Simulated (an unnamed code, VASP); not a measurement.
## Ga24H2N24O in VASP and in the unnamed code

```
Ga N O H
1.0
     9.56700    0.00000    0.00000
     0.00000   10.37000    0.00000
     0.00000    0.00000   19.18234
Ga N O H
24 24 1 2
Direct
  0.16667 0.00000 0.13033
  0.00000 0.25000 0.17832
  0.99987 0.00365 0.28210
  0.16655 0.26839 0.31145
  0.16667 0.50000 0.13033
  0.00000 0.75000 0.17832
  0.00008 0.50407 0.28185
  0.16765 0.76810 0.31160
  0.50000 0.00000 0.13033
  0.33333 0.25000 0.17832
  0.33317 0.00398 0.28060
  0.49994 0.26917 0.31116
  0.50000 0.50000 0.13033
  0.33333 0.75000 0.17832
  0.33268 0.50436 0.28138
  0.49977 0.75906 0.31767
  0.83333 0.00000 0.13033
  0.66667 0.25000 0.17832
  0.66655 0.00385 0.28056
  0.83339 0.26854 0.31147
  0.83333 0.50000 0.13033
  0.66667 0.75000 0.17832
  0.66735 0.50411 0.28122
  0.83329 0.76803 0.31081
  0.16667 0.18850 0.13033
  0.00000 0.43850 0.17832
  0.99988 0.18936 0.28102
  0.16658 0.44296 0.32271
  0.16667 0.68850 0.13033
  0.00000 0.93850 0.17832
  0.00048 0.68983 0.28099
  0.16719 0.94316 0.32250
  0.50000 0.18850 0.13033
  0.33333 0.43850 0.17832
  0.33330 0.18993 0.28086
  0.50008 0.44397 0.32221
  0.50000 0.68850 0.13033
  0.33333 0.93850 0.17832
  0.33324 0.68982 0.27984
  0.49992 0.94293 0.32161
  0.83333 0.18850 0.13033
  0.66667 0.43850 0.17832
  0.66670 0.18985 0.28093
  0.83344 0.44316 0.32285
  0.83333 0.68850 0.13033
  0.66667 0.93850 0.17832
  0.66687 0.68967 0.28028
  0.83241 0.94289 0.32284
  0.48820 0.79896 0.42293
  0.57124 0.78307 0.45083
  0.49815 0.89403 0.39368
```

Alike in both runs: task single point; functional LDA; k mesh 1 × 1 × 1; occupations gaussian, width 0.03 eV; no spin polarisation.

|  | VASP | unnamed code |
| --- | --- | --- |
| version | VASP 6.6.1 | unnamed code |
| potentials or method | VASP PAW LDA potentials, release 64 (Ga_d, N, O, H) | scalar-relativistic, plane waves, PAW |
| plane-wave cutoff (eV) | 520 | 420 |
| valence electrons in the cell | 440 | 440 |

The unnamed code gave:

| Property | Result |
| --- | --- |
| rms of the force components (eV/Å) | 0.754 |

What did VASP give for the same quantities?

rms of the force components (eV/Å): 0.740.

LDA's correlation is that of Perdew and Zunger in VASP and of Perdew and Wang (1992) in the unnamed code.

The k mesh is coarse, so the values compare programs but aren't converged.

Cost of the runs:

- unnamed code: 2.4 s of wall time on 1 NVIDIA H100 GPU, with 4 threads of an AMD EPYC 7R13 (Zen 3).

Each run was timed once on a shared host, so it is rough. A run may also have computed things that aren't shown. The unnamed code was a development build.
